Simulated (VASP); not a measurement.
# KMgF3 (R-3m) in VASP: further runs, part 2 of 2

VASP 6.6.1. The steps go on from the part before.

## Step 3: Single point, PBEsol

Contents of INCAR:

```
ALGO = Normal ; EDIFF = 1E-6
ENCUT = 600 ; GGA = PS
GGA_COMPAT = F ; ISIF = 2
ISMEAR = 0 ; LASPH = T
LCHARG = F ; LREAL = F
LWAVE = F ; NBANDS = 24
NELM = 120 ; PREC = Accurate
SIGMA = 0.05
```

Contents of KPOINTS:

```
k-points
0
Gamma
  6 6 6
```

Contents of POSCAR:

```
KMgF3
1.0
    4.0009338747      0.2500583672      0.2500583672
    0.2500583672      4.0009338747      0.2500583672
    0.2500583672      0.2500583672      4.0009338747
K Mg F
1 1 3
Direct
    0.5000000000      0.5000000000      0.5000000000
    0.0000000000      0.0000000000      0.0000000000
    0.5000000000      0.0000000000      0.0000000000
    0.0000000000      0.5000000000      0.0000000000
    0.0000000000      0.0000000000      0.5000000000
```

Potentials or basis: VASP PAW PBE potentials, release 64 (K_sv, Mg, F).

Command:

```
$ cat potpaw_PBE.64/K_sv/POTCAR potpaw_PBE.64/Mg/POTCAR potpaw_PBE.64/F/POTCAR > POTCAR
$ mpirun -np 1 vasp_std > vasp.out
```

OUTCAR:

```text
EDIFF = 1E-6
   ENCUT = 600
   GGA = PS
   ISIF = 2
   ISMEAR = 0
   LASPH = T
   LREAL = F
   NELM = 120
   PREC = Accurate

 ion  position               nearest neighbor table
   1  0.500  0.500  0.500-   3 2.65   4 2.65   3 2.65   5 2.65   4 2.65   5 2.65   2 3.33   2 3.33
                             2 3.33   2 3.33   2 3.33   2 3.33
   2  0.000  0.000  0.000-   3 2.01   4 2.01   5 2.01   5 2.01   4 2.01   3 2.01   1 3.33   1 3.33
                             1 3.33   1 3.33   1 3.33   1 3.33
   3  0.500  0.000  0.000-   2 2.01   2 2.01   1 2.65   1 2.65
   4  0.000  0.500  0.000-   2 2.01   2 2.01   1 2.65   1 2.65
   5  0.000  0.000  0.500-   2 2.01   2 2.01   1 2.65   1 2.65

  LATTYP: Found a trigonal (rhomboedric) cell.
 ALAT       =     4.0165321166
 COS(alpha) =     0.1279069768

  Lattice vectors:

 A1 = (   4.0009338747,   0.2500583672,   0.2500583672)
 A2 = (   0.2500583672,   4.0009338747,   0.2500583672)
 A3 = (   0.2500583672,   0.2500583672,   4.0009338747)

Analysis of symmetry for initial positions (statically):
=====================================================================
 Subroutine PRICEL returns:
 Original cell was already a primitive cell.

 Routine SETGRP: Setting up the symmetry group for a
 trigonal (rhombohedral) supercell.

 Subroutine GETGRP returns: Found 12 space group operations
 (whereof 12 operations were pure point group operations)
 out of a pool of 12 trial point group operations.

The static configuration has the point symmetry D_3d.

Analysis of symmetry for dynamics (positions and initial velocities):
=====================================================================
 Subroutine PRICEL returns:
 Original cell was already a primitive cell.

 Routine SETGRP: Setting up the symmetry group for a
 trigonal (rhombohedral) supercell.

 Subroutine GETGRP returns: Found 12 space group operations
 (whereof 12 operations were pure point group operations)
 out of a pool of 12 trial point group operations.

The dynamic configuration has the point symmetry D_3d.

 Subroutine INISYM returns: Found 12 space group operations
 (whereof 12 operations are pure point group operations),
 and found     1 'primitive' translations

----------------------------------------------------------------------------------------

                                     Primitive cell

  volume of cell :      63.3256

  direct lattice vectors                    reciprocal lattice vectors
     4.000933875  0.250058367  0.250058367     0.251793066 -0.014811357 -0.014811357
     0.250058367  4.000933875  0.250058367    -0.014811357  0.251793066 -0.014811357
     0.250058367  0.250058367  4.000933875    -0.014811357 -0.014811357  0.251793066

  length of vectors
     4.016532117  4.016532117  4.016532117     0.252662820  0.252662820  0.252662820

  position of ions in fractional coordinates (direct lattice)
     0.500000000  0.500000000  0.500000000
     0.000000000  0.000000000  0.000000000
     0.500000000  0.000000000  0.000000000
     0.000000000  0.500000000  0.000000000
     0.000000000  0.000000000  0.500000000

[... 30 lines left out ...]
 ===========================================

 Found     32 irreducible k-points:

 Following reciprocal coordinates:
            Coordinates               Weight
  0.000000  0.000000  0.000000      1.000000
  0.166667  0.000000  0.000000      6.000000
  0.333333  0.000000  0.000000      6.000000
  0.500000  0.000000  0.000000      3.000000
  0.166667  0.166667  0.000000      6.000000
  0.333333  0.166667  0.000000     12.000000
[... 16 lines left out ...]
  0.500000  0.500000  0.166667      6.000000
 -0.333333  0.500000  0.166667     12.000000
 [... further k-points ...]
   k-points           NKPTS =     32   k-points in BZ     NKDIM =     32   number of bands    NBANDS=     24
   number of dos      NEDOS =    301   number of ions     NIONS =      5
   total plane-waves  NPLWV =  32768
   dimension x,y,z NGX =    32 NGY =   32 NGZ =   32
   dimension x,y,z NGXF=    64 NGYF=   64 NGZF=   64
   ions per type =               1   1   3
   NGX,Y,Z   is equivalent  to a cutoff of  13.24, 13.24, 13.24 a.u.
   NGXF,Y,Z  is equivalent  to a cutoff of  26.49, 26.49, 26.49 a.u.
 SYSTEM =  unknown system
   PREC   = accura    normal or accurate (medium, high low for compatibility)
   ISTART =      0    job   : 0-new  1-cont  2-samecut
   ICHARG =      2    charge: 1-file 2-atom 10-const
   ISPIN  =      1    spin polarized calculation?
   LNONCOLLINEAR =      F non collinear calculations
   LSORBIT =      F    spin-orbit coupling
   LASPH  =      T    aspherical Exc in radial PAW
   ENCUT  =  600.0 eV  44.10 Ry    6.64 a.u.   8.02  8.02  8.02*2*pi/ulx,y,z
   NELM   =    120;   NELMIN=  2; NELMDL= -5     # of ELM steps
   EDIFF  = 0.1E-05   stopping-criterion for ELM
   LREAL  =      F    real-space projection
   EDIFFG = 0.1E-04   stopping-criterion for IOM
   NSW    =      0    number of steps for IOM
   IBRION =     -1    ionic relax: 0-MD 1-quasi-New 2-CG
   NFREE  =      0    steps in history (QN), initial steepest desc. (CG)
   ISIF   =      2    stress and relaxation
   ISYM   =      2    0-nonsym 1-usesym 2-fastsym
   POTIM  = 0.5000    time-step for ionic-motion
   TEBEG  =    0.0;   TEEND  =   0.0 temperature during run
   PSTRESS=    0.0 pullay stress
   NELECT =      32.0000    total number of electrons
   NUPDOWN=      -1.0000    fix difference up-down
   EMIN   =  10.00;   EMAX   =-10.00  energy-range for DOS
   EFERMI =   0.00;   METHOD = LEGACY
   ISMEAR =     0;   SIGMA  =   0.05  broadening in eV -4-tet -1-fermi 0-gaus
   EFERMI_NEDOS =   21; number of points for ismear=-14 and -15
   IALGO  =     38    algorithm
   IMIX   =      4    mixing-type and parameters
     AMIX     =   0.40;   BMIX     =  1.00
     AMIX_MAG =   1.60;   BMIX_MAG =  1.00
  volume/ion in A,a.u.               =      12.67        85.47
  Fermi-wavevector in a.u.,A,eV,Ry     =   1.303962  2.464132 23.134232  1.700318
  Thomas-Fermi vector in A             =   2.434930
   LORBIT       =      0    0 simple, 1 ext, 2 COOP (PROOUT), +10 PAW based schemes
   GGA     = PS    functional components
   LHFCALC =     F    Hartree Fock is set to
   AEXX    =    0.0000 exact exchange contribution
   IVDW    =     0    specifies the selected vdW correction
   LEPSILON=     F    determine dielectric tensor
   LRPA    =     F    only Hartree local field effects (RPA)
 non-spin polarized calculation
 Gauss-broadening in eV      SIGMA  =   0.05
  energy-cutoff  :      600.00
  volume of cell :       63.33
 maximum number of plane-waves:      2139
   NGX = 17   NGY = 17   NGZ = 17

 number of electron      31.9999979 magnetization

 Free energy of the ion-electron system (eV)
  ---------------------------------------------------
  ext. energy  EPLUGINS =         0.00000000
  ---------------------------------------------------
  free energy    TOTEN  =       -24.86007755 eV

  energy without entropy =      -24.86007755  energy(sigma->0) =      -24.86007755

 E-fermi :  -1.0935     XC(G=0):  -9.9287

 val. band max:       -1.4113258172   @ k =   0.5000   0.5000   0.5000
 cond. band min:       5.2136667828   @ k =   0.0000   0.0000   0.0000
 fundamental gap:      6.6249926000
 Fermi energy:        -1.0934952251

 k-point     1 :       0.0000    0.0000    0.0000
  band No.  band energies     occupation
      1     -27.1559      2.00000
      2     -21.6536      2.00000
      3     -20.9382      2.00000
      4     -20.9382      2.00000
      5     -10.8059      2.00000
      6     -10.8059      2.00000
[... 637 lines left out ...]
     23      12.5299      0.00000
     24      12.9238      0.00000

 [... further k-points ...]

------------------------ aborting loop because EDIFF is reached ----------------------------------------

  FORCE on cell =-STRESS in cart. coord.  units (eV):
  Direction    XX          YY          ZZ          XY          YZ          ZX
  --------------------------------------------------------------------------------------
  -------------------------------------------------------------------------------------
  Total        0.2973600      0.2973600      0.2973600     -2.2746809     -2.2746809     -2.2746809
  in kB        7.5233957      7.5233957      7.5233957    -57.5508671    -57.5508671    -57.5508671
  external PRESSURE =       7.5233957 kB  Pullay stress =       0.0000000 kB

 VOLUME and BASIS-vectors are now :
 -----------------------------------------------------------------------------
  energy-cutoff  :      600.00
  volume of cell :       63.33
      direct lattice vectors                 reciprocal lattice vectors
     4.000933875  0.250058367  0.250058367     0.251793066 -0.014811357 -0.014811357
     0.250058367  4.000933875  0.250058367    -0.014811357  0.251793066 -0.014811357
     0.250058367  0.250058367  4.000933875    -0.014811357 -0.014811357  0.251793066

 POSITION                                       TOTAL-FORCE (eV/Angst)
 -----------------------------------------------------------------------------------
      2.25053      2.25053      2.25053        -0.000000      0.000000     -0.000000
      0.00000      0.00000      0.00000        -0.000000     -0.000000      0.000000
      2.00047      0.12503      0.12503         0.000000     -0.000000      0.000000
      0.12503      2.00047      0.12503         0.000000     -0.000000      0.000000
      0.12503      0.12503      2.00047        -0.000000     -0.000000      0.000000
 -----------------------------------------------------------------------------------
    total drift:                                0.000000      0.000000     -0.000000

  FREE ENERGIE OF THE ION-ELECTRON SYSTEM (eV)
  ---------------------------------------------------
  free  energy   TOTEN  =       -24.8600775497 eV

  energy  without entropy=      -24.8600775497  energy(sigma->0) =      -24.86007755
```

OSZICAR:

```text
N       E                     dE             d eps       ncg     rms          rms(c)
DAV:   1     0.240495875921E+03    0.24050E+03   -0.18617E+04  1584   0.143E+03
DAV:   2    -0.141524402877E+02   -0.25465E+03   -0.24280E+03  1960   0.358E+02
DAV:   3    -0.261898225158E+02   -0.12037E+02   -0.11966E+02  2080   0.730E+01
DAV:   4    -0.268312839907E+02   -0.64146E+00   -0.64127E+00  2128   0.100E+01
DAV:   5    -0.268350811654E+02   -0.37972E-02   -0.37971E-02  2024   0.867E-01    0.836E+00
DAV:   6    -0.249073184455E+02    0.19278E+01   -0.61477E+00  1864   0.179E+01    0.442E+00
DAV:   7    -0.248741872560E+02    0.33131E-01   -0.19503E-01  1880   0.280E+00    0.263E+00
DAV:   8    -0.248600452751E+02    0.14142E-01   -0.71269E-02  1896   0.249E+00    0.302E-01
DAV:   9    -0.248598357771E+02    0.20950E-03   -0.12902E-02  1920   0.791E-01    0.148E-01
DAV:  10    -0.248600749526E+02   -0.23918E-03   -0.94727E-04  1992   0.204E-01    0.105E-01
DAV:  11    -0.248600747616E+02    0.19105E-06   -0.13003E-04  1752   0.896E-02    0.204E-02
DAV:  12    -0.248600774368E+02   -0.26753E-05   -0.12191E-05  2216   0.270E-02    0.298E-03
DAV:  13    -0.248600775497E+02   -0.11287E-06   -0.10578E-06  1544   0.500E-03
   1 F= -.24860078E+02 E0= -.24860078E+02  d E =-.739850E-21
```

stdout:

```text
POSCAR found type information on POSCAR K MgF
 POSCAR found :  3 types and       5 ions
 scaLAPACK will be used
 -----------------------------------------------------------------------------
|                                                                             |
|                                                                             |
|     You enforced a specific xc type in the INCAR file but a different       |
|     I HOPE YOU KNOW WHAT YOU ARE DOING!                                     |
|                                                                             |
 -----------------------------------------------------------------------------

 LDA part: xc-table for (Slater+PW92), standard interpolation
 POSCAR, INCAR and KPOINTS ok, starting setup
 FFT: planning ... GRIDC
 FFT: planning ... GRID_SOFT
 FFT: planning ... GRID
 WAVECAR not read
 entering main loop
```

Wall time 71 s (1 thread of Intel Xeon 8259CL, shared host); peak memory 0.21 GiB.

What came out:

```
Free energy            : -24.8601 eV
Pressure               : 0.8 GPa
Band gap on the k mesh : 6.62 eV (least direct gap 6.75 eV)
```

Caveat: the PAW data sets were made with another functional, which shifts forces and pressure a little.
